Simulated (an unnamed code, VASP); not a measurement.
# TlSbO2: VASP beside the unnamed code

File POSCAR:

```
TlSbO2
1.0
    1.7581217897      1.0150520886      6.4759405796
   -1.7581217897      1.0150520886      6.4759405796
    0.0000000000     -2.0301041771      6.4759405796
Tl Sb O
1 1 2
Direct
    1.0000000000      0.0000000000      0.0000000000
    0.5000000000      0.5000000000      0.5000000000
    0.2271237174      0.2271237174      0.2271237174
    0.7728762826      0.7728762826      0.7728762826
```

File INCAR.step1:

```
SYSTEM = TlSbO2
PREC = Accurate
ENCUT = 520
ISMEAR = -1
SIGMA = 0.02
LREAL = .FALSE.
LASPH = .TRUE.
NELM = 100
NBANDS = 23
GGA = PE
ALGO = Normal
EDIFF = 1E-4
LWAVE = .TRUE.
LCHARG = .FALSE.
```

The input INCAR.step2:

```
SYSTEM = TlSbO2
PREC = Accurate
ENCUT = 520
EDIFF = 1E-7
ISMEAR = -1
SIGMA = 0.02
LREAL = .FALSE.
LASPH = .TRUE.
NELM = 100
ALGO = Normal
ISIF = 2
LWAVE = .FALSE.
LCHARG = .TRUE.
METAGGA = R2SCAN
LMIXTAU = .TRUE.
LELF = .TRUE.
LVHAR = .TRUE.
NBANDS = 23
ISTART = 1
```

Contents of KPOINTS:

```
Automatic mesh
0
G
  8 8 8
  0 0 0
```

Input for the unnamed code:

```yaml
crystal:
  lattice:
    - [1.7581217897, 1.0150520886, 6.4759405796]
    - [-1.7581217897, 1.0150520886, 6.4759405796]
    - [0.0, -2.0301041771, 6.4759405796]
  atoms:
    - { symbol: Tl, position: [1.0, 0.0, 0.0] }
    - { symbol: Sb, position: [0.5, 0.5, 0.5] }
    - { symbol: O, position: [0.2271237174, 0.2271237174, 0.2271237174] }
    - { symbol: O, position: [0.7728762826, 0.7728762826, 0.7728762826] }
kpoints:
  mp_grid: { grid: [8, 8, 8] }
  band_path:
    path:
      - [0.0, 0.0, 0.0]
      - [0.5, 0.5, 0.5]
      - [0.8169546235, 0.1830453765, 0.5]
      - [0.5, -0.1830453765, 0.1830453765]
      - [0.5, 0.0, 0.0]
      - [0.3415226882, -0.3415226882, 0.0]
      - [0.6584773118, 0.0, 0.3415226882]
      - [0.5, 0.0, 0.5]
      - [0.5792386559, 0.0, 0.4207613441]
    npoints: 1
hamiltonian:
  xc: r2scan
scf:
  occupations: { method: fermi_dirac, width: 0.02 }
  n_extra_bands: 5
output:
  forces: true
  stress: true
  eigenvalues: true
```

Alike in both runs: task single point; functional r2SCAN; k mesh 8 × 8 × 8; occupations fermi-dirac, width 0.02 eV; no spin polarisation.

|  | VASP | unnamed code |
| --- | --- | --- |
| version | VASP 6.6.1 | unnamed code |
| potentials or method | VASP PAW PBE potentials, release 64 (Tl_d, Sb, O) | plane waves, PAW |
| plane-wave cutoff (eV) | 520 | 500 |
| valence electrons in the cell | 30 | 40 |

```csv
,VASP,unnamed code,unnamed code less VASP
pressure (GPa),-0.6,0.0,+0.56
"traceless stress, the component that is largest in VASP (GPa)",0.13,0.00,-0.131
rms of the force components (eV/Å),0.021,0.000,-0.0206
```

VASP's potentials were made for PBE, not for r2SCAN. Atom by atom the forces differ by 0.021 eV/Å (rms over components). VASP's potentials hold 30 valence electrons a cell and the unnamed code's 40, so a difference there can come from the potentials and not from the codes.

Neither program's run includes spin-orbit coupling.

Run times:

- unnamed code: 8 s of wall time on 2 threads of an Arm Neoverse V2, started by `dft run input.yaml --threads 2 --pin off --max-ram 2764MiB --backend cpu --events-out ev --progress --plain --runs-dir out`.

Each run was timed once on a shared host, so it is rough. A run may also have computed things that aren't shown. The unnamed code was a development build. These times show the scale of the cost.
